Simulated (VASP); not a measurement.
# Si2MoN4 in VASP: single point with PBE+D3(BJ)

Aim: the single point of Si2MoN4 with PBE+D3(BJ).

Program: VASP 6.6.1. These are calculated values, not measurements. Logs are shortened: lines on timing, memory, paths and dates and some standing lists are left out, and cuts for length are marked.

## (1) The cell of the first run

The cell holds a slab with vacuum, 7 atoms: a = 3.010 Å, b = 3.010 Å, c = 29.600 Å, α = 90.00°, β = 90.00°, γ = 120.00°.

## (2) Single point, PBE+D3(BJ)

The input, INCAR:

```
PREC     = Accurate       # precision mode
ENCUT    = 520            # plane-wave cutoff, eV
EDIFF    = 1E-6           # SCF threshold, eV
ISMEAR   = 0              # smearing method
SIGMA    = 0.04           # smearing width, eV
LREAL    = F              # projectors in reciprocal space
LASPH    = T              # aspherical terms in the spheres
NELM     = 120            # most SCF steps
ALGO     = Normal         # electronic algorithm
ISIF     = 2              # what is computed and relaxed
LWAVE    = F              # write WAVECAR
LCHARG   = T              # write CHGCAR
LDIPOL   = T            
IDIPOL   = 3            
DIPOL    = 0.5 0.5 0.622
GGA      = PE             # functional
IVDW     = 12             # dispersion correction
LELF     = T              # ELF
LVHAR    = T            
LVACPOTAV= T            
NBANDS   = 30             # bands
GGA_COMPAT= F            
NELMDL   = -8
```

The input, KPOINTS:

```
Automatic mesh
0
Gamma
  12 12 1
```

The input, POSCAR:

```
Si2MoN4
1.0
    3.0101708064      0.0000000000      0.0000000000
   -1.5050854032      2.6068843881      0.0000000000
    0.0000000000      0.0000000000     29.6000000000
N Si Mo
4 2 1
Direct
    0.0000000000      0.0000000000      0.5061407432
    0.6666666667      0.3333333333      0.5805896062
    0.6666666667      0.3333333333      0.6624240112
    0.0000000000      0.0000000000      0.7371948714
    0.6666666667      0.3333333333      0.5214814124
    0.6666666667      0.3333333333      0.7214384955
    0.3333333333      0.6666666667      0.6214839487
```

Potentials or basis: VASP PAW PBE potentials, release 64 (N, Si, Mo_sv).

Started as:

```bash
$ cat potpaw_PBE.64/N/POTCAR potpaw_PBE.64/Si/POTCAR potpaw_PBE.64/Mo_sv/POTCAR > POTCAR
$ mpirun -np 1 vasp_std > vasp.out
```

OUTCAR:

```text
PREC = Accurate
   ENCUT = 520
   EDIFF = 1E-6
   ISMEAR = 0
   LREAL = F
   LASPH = T
   NELM = 120
   ISIF = 2
   GGA = PE
   IVDW = 12
   NELMDL = -8
 IVDW          = 12

 ion  position               nearest neighbor table
   1  0.000  0.000  0.506-   5 1.80   5 1.80   5 1.80
   2  0.667  0.333  0.581-   5 1.75   7 2.12   7 2.12   7 2.12
   3  0.667  0.333  0.662-   6 1.75   7 2.12   7 2.12   7 2.12
   4  0.000  0.000  0.737-   6 1.80   6 1.80   6 1.80
   5  0.667  0.333  0.521-   2 1.75   1 1.80   1 1.80   1 1.80
   6  0.667  0.333  0.721-   3 1.75   4 1.80   4 1.80   4 1.80
   7  0.333  0.667  0.621-   2 2.12   2 2.12   2 2.12   3 2.12   3 2.12   3 2.12

  LATTYP: Found a hexagonal cell.
 ALAT       =     3.0101708064
 C/A-ratio  =     9.8333290380

  Lattice vectors:

 A1 = (   3.0101708064,   0.0000000000,   0.0000000000)
 A2 = (  -1.5050854032,   2.6068843881,   0.0000000000)
 A3 = (   0.0000000000,   0.0000000000,  29.6000000000)

Analysis of symmetry for initial positions (statically):
=====================================================================
 Subroutine PRICEL returns:
 Original cell was already a primitive cell.

 Routine SETGRP: Setting up the symmetry group for a
 hexagonal supercell.

 Subroutine GETGRP returns: Found  6 space group operations
 (whereof  6 operations were pure point group operations)
 out of a pool of 24 trial point group operations.

The static configuration has the point symmetry C_3v.

Analysis of symmetry for dynamics (positions and initial velocities):
=====================================================================
 Subroutine PRICEL returns:
 Original cell was already a primitive cell.

 Routine SETGRP: Setting up the symmetry group for a
 hexagonal supercell.

 Subroutine GETGRP returns: Found  6 space group operations
 (whereof  6 operations were pure point group operations)
 out of a pool of 24 trial point group operations.

The dynamic configuration has the point symmetry C_3v.

 Subroutine INISYM returns: Found  6 space group operations
 (whereof  6 operations are pure point group operations),
 and found     1 'primitive' translations

----------------------------------------------------------------------------------------

                                     Primitive cell

  volume of cell :     232.2762

  direct lattice vectors                    reciprocal lattice vectors
[... 101 lines left out ...]
   PSTRESS=    0.0 pullay stress
   NELECT =      42.0000    total number of electrons
   NUPDOWN=      -1.0000    fix difference up-down
   EMIN   =  10.00;   EMAX   =-10.00  energy-range for DOS
   EFERMI =   0.00;   METHOD = LEGACY
   ISMEAR =     0;   SIGMA  =   0.04  broadening in eV -4-tet -1-fermi 0-gaus
   EFERMI_NEDOS =   21; number of points for ismear=-14 and -15
   IALGO  =     38    algorithm
   IMIX   =      4    mixing-type and parameters
     AMIX     =   0.40;   BMIX     =  1.00
     AMIX_MAG =   1.60;   BMIX_MAG =  1.00
  volume/ion in A,a.u.               =      33.18       223.93
  Fermi-wavevector in a.u.,A,eV,Ry     =   0.925741  1.749398 11.660156  0.856997
  Thomas-Fermi vector in A             =   2.051629
   LORBIT       =      0    0 simple, 1 ext, 2 COOP (PROOUT), +10 PAW based schemes
   GGA     = PE    functional components
   LHFCALC =     F    Hartree Fock is set to
   AEXX    =    0.0000 exact exchange contribution
   IVDW    =    12    specifies the selected vdW correction
   LEPSILON=     F    determine dielectric tensor
   LRPA    =     F    only Hartree local field effects (RPA)
 non-spin polarized calculation
 Gauss-broadening in eV      SIGMA  =   0.04
  energy-cutoff  :      520.00
  volume of cell :      232.28
 maximum number of plane-waves:      6339
 NGX is ok and might be reduce to    24
   NGX = 11   NGY = 11   NGZ =111

 dipolmoment           0.000000      0.000000     -0.000001 electrons x Angstroem

 number of electron      41.9999998 magnetization

 dipolmoment           0.000000      0.000000      0.005241 electrons x Angstroem

 Free energy of the ion-electron system (eV)
  ---------------------------------------------------
  ext. energy  EPLUGINS =         0.00000000
  ---------------------------------------------------
  free energy    TOTEN  =       -61.38529433 eV

  energy without entropy =      -61.38529433  energy(sigma->0) =      -61.38529433

 E-fermi :  -0.3402     XC(G=0):  -4.0838

 val. band max:       -0.6873939595   @ k =   0.0000   0.0000   0.0000
 cond. band min:       0.3009903050   @ k =   0.3333   0.3333   0.0000
 fundamental gap:      0.9883842645
 Fermi energy:        -0.3401848759

 k-point     1 :       0.0000    0.0000    0.0000
  band No.  band energies     occupation
      1     -62.3734      2.00000
      2     -36.4196      2.00000
      3     -36.1904      2.00000
      4     -36.1904      2.00000
      5     -19.0943      2.00000
      6     -18.9423      2.00000
[... 616 lines left out ...]
     29       5.7055      0.00000
     30       7.9757      0.00000

------------------------ aborting loop because EDIFF is reached ----------------------------------------

 vacuum level on the upper side and lower side of the slab       (xc-potential included)        -0.086        -0.176

 Edisp (eV)   -1.72282

 E8    (eV) :    -0.6786

  FORCE on cell =-STRESS in cart. coord.  units (eV):
  Direction    XX          YY          ZZ          XY          YZ          ZX
  --------------------------------------------------------------------------------------
  -------------------------------------------------------------------------------------
  Total     -11.46547   -11.46547     0.09906     0.00000     0.00000     0.00000
  in kB     -79.08565   -79.08565     0.68327     0.00000     0.00000     0.00000
  external pressure =      -52.50 kB  Pullay stress =        0.00 kB

 VOLUME and BASIS-vectors are now :
 -----------------------------------------------------------------------------
  energy-cutoff  :      520.00
  volume of cell :      232.28
      direct lattice vectors                 reciprocal lattice vectors
     3.010170806  0.000000000  0.000000000     0.332207062  0.191799837  0.000000000
    -1.505085403  2.606884388  0.000000000     0.000000000  0.383599673  0.000000000
     0.000000000  0.000000000 29.600000000     0.000000000  0.000000000  0.033783784

 POSITION                                       TOTAL-FORCE (eV/Angst)
 -----------------------------------------------------------------------------------
      0.00000      0.00000     14.98177         0.000000     -0.000000     -0.164454
      1.50509      0.86896     17.18545        -0.000000      0.000000     -0.123996
      1.50509      0.86896     19.60775         0.000000      0.000000      0.052526
      0.00000      0.00000     21.82097         0.000000     -0.000000     -0.007765
      1.50509      0.86896     15.43585         0.000000      0.000000      0.210180
      1.50509      0.86896     21.35458         0.000000     -0.000000      0.014552
     -0.00000      1.73792     18.39592        -0.000000     -0.000000      0.018956
 -----------------------------------------------------------------------------------
    total drift:                                0.000000     -0.000000     -0.000290

  FREE ENERGIE OF THE ION-ELECTRON SYSTEM (eV)
  ---------------------------------------------------
  free  energy   TOTEN  =       -63.1081161332 eV

  energy  without entropy=      -63.1081161332  energy(sigma->0) =      -63.10811613

 vacuum level on the upper side and lower side of the slab         4.426         4.305
```

stdout:

```text
POSCAR found type information on POSCAR N SiMo
 POSCAR found :  3 types and       7 ions
 scaLAPACK will be used
 LDA part: xc-table for (Slater+PW92), standard interpolation
 POSCAR, INCAR and KPOINTS ok, starting setup
 FFT: planning ... GRIDC
 FFT: planning ... GRID_SOFT
 FFT: planning ... GRID
 WAVECAR not read
 entering main loop
```

Run time: 4.7 min. Hardware: 1 thread of Intel Xeon 8481C, shared host; peak memory 0.43 GiB.

What came out:

- Free energy: -63.1081 eV
- Largest force: 0.210 eV/Å
- Band gap on the k mesh: 0.99 eV (least direct gap 1.60 eV)
- Dispersion energy per atom: -0.246 eV
- Ionisation potential of the upper face: 5.11 eV

Forces in eV/Å, atoms in the order of the input:
```
N    0.000  0.000 -0.164
N    0.000  0.000 -0.124
N    0.000  0.000  0.053
N    0.000  0.000 -0.008
Si   0.000  0.000  0.210
Si   0.000  0.000  0.015
Mo   0.000  0.000  0.019
```

Levels at points of the mesh, in eV from the valence-band top:
```tsv
k point	band 19	band 20	band 21	band 22	band 23	band 24
(0.00, 0.00, 0.00)	-2.90	-2.25	0.00	2.52	2.52	2.61
(0.50, 0.00, 0.00)	-2.37	-1.85	-1.12	2.07	2.40	2.41
```
